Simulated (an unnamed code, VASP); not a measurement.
**One calculation of Ti5Te4, two programs**

Contents of POSCAR:

```
Ti5Te4
1.0
    0.0000000000      0.0000000000      3.7833060000
    5.0972330000     -5.0972330000      1.8916530000
    5.0972330000      5.0972330000     -1.8916530000
Te Ti
4 5
Direct
    0.2797000000      0.7792000000      0.3386000000
    0.0589000000      0.6614000000      0.7792000000
    0.7203000000      0.2208000000      0.6614000000
    0.9411000000      0.3386000000      0.2208000000
    0.0000000000      0.0000000000      0.0000000000
    0.3752000000      0.9392000000      0.6896000000
    0.3144000000      0.3104000000      0.9392000000
    0.6248000000      0.0608000000      0.3104000000
    0.6856000000      0.6896000000      0.0608000000
```

INCAR.step1

```
SYSTEM = Ti5Te4
  PREC = Accurate
  ENCUT = 520
  EDIFF = 1E-5
  ISMEAR = 0
  SIGMA = 0.0178
  LREAL = .False.
  LASPH = .True.
  NELM = 100
  ALGO = Normal
  ISIF = 2
  LWAVE = .True.
  GGA = PE
  NBANDS = 52
  KPAR = 4
```

INCAR.step2

```
SYSTEM = Ti5Te4
  PREC = Accurate
  ENCUT = 520
  EDIFF = 1E-6
  ISMEAR = 0
  SIGMA = 0.0178
  LREAL = .False.
  LASPH = .True.
  NELM = 100
  ALGO = Normal
  ISIF = 2
  LWAVE = .False.
  LCHARG = .True.
  GGA = PE
  LHFCALC = .True.
  HFSCREEN = 0.2079
  PRECFOCK = Fast
  LVHAR = .True.
  ISTART = 1
  NBANDS = 52
  KPAR = 4
```

Contents of KPOINTS:

```
regular mesh
0
Gamma
  3 3 3
  0 0 0
```

Input for the unnamed code:

```yaml
crystal:
  lattice:
    - [0.0, 0.0, 3.783306]
    - [5.097233, -5.097233, 1.891653]
    - [5.097233, 5.097233, -1.891653]
  atoms:
    - { symbol: Te, position: [0.2797, 0.7792, 0.3386] }
    - { symbol: Te, position: [0.0589, 0.6614, 0.7792] }
    - { symbol: Te, position: [0.7203, 0.2208, 0.6614] }
    - { symbol: Te, position: [0.9411, 0.3386, 0.2208] }
    - { symbol: Ti, position: [0.0, 0.0, 0.0] }
    - { symbol: Ti, position: [0.3752, 0.9392, 0.6896] }
    - { symbol: Ti, position: [0.3144, 0.3104, 0.9392] }
    - { symbol: Ti, position: [0.6248, 0.0608, 0.3104] }
    - { symbol: Ti, position: [0.6856, 0.6896, 0.0608] }
  symmetry: { tolerance: 0.0003 }
kpoints:
  mp_grid: { grid: [3, 3, 3], shift: [0, 0, 0] }
magnetization:
  spin_polarized: false
scf:
  occupations: { method: gaussian, width: 0.0178 }
hamiltonian:
  pseudopotentials: { kind: paw }
  xc: hse06
basis:
  ecutwfc: 420
  fft_grid_basis: typed
output:
  forces: true
  stress: true
  eigenvalues: true
  bader: true
  populations: true
  elf: true
  write_potential: true
  volumetric_format: npy
  dos:
    e_range: [-12, 8]
    de: 0.05
    projected: { site_lists: { Te: [Te], Ti: [Ti] } }
```

Alike in both runs: task single point; functional HSE06; k mesh 3 × 3 × 3; occupations gaussian, width 0.0178 eV; no spin polarisation.

|  | VASP | unnamed code |
| --- | --- | --- |
| version | VASP 6.6.1 | unnamed code |
| potentials or method | VASP PAW PBE potentials, release 64 (Te, Ti_sv) | PAW plane waves |
| plane-wave cutoff (eV) | 520 | 420 |
| valence electrons in the cell | 84 | 124 |

```tsv
	VASP	unnamed code	unnamed code less VASP
pressure (GPa)	-3.7	-3.5	+0.29
traceless stress, the component that is largest in VASP (GPa)	0.71	0.76	+0.049
rms of the force components (eV/Å)	0.158	0.157	-0.0003
```

Atom by atom the forces differ by 0.004 eV/Å (rms over components). VASP's potentials hold 84 valence electrons a cell and the unnamed code's 124, so a difference there can come from the potentials and not from the codes. The unnamed code's warnings: filled band counts differ across k points, stress exchange threshold loose, stress scf threshold loose.

The k mesh is coarse, so the values compare programs but aren't converged. Neither program's run includes spin-orbit coupling.
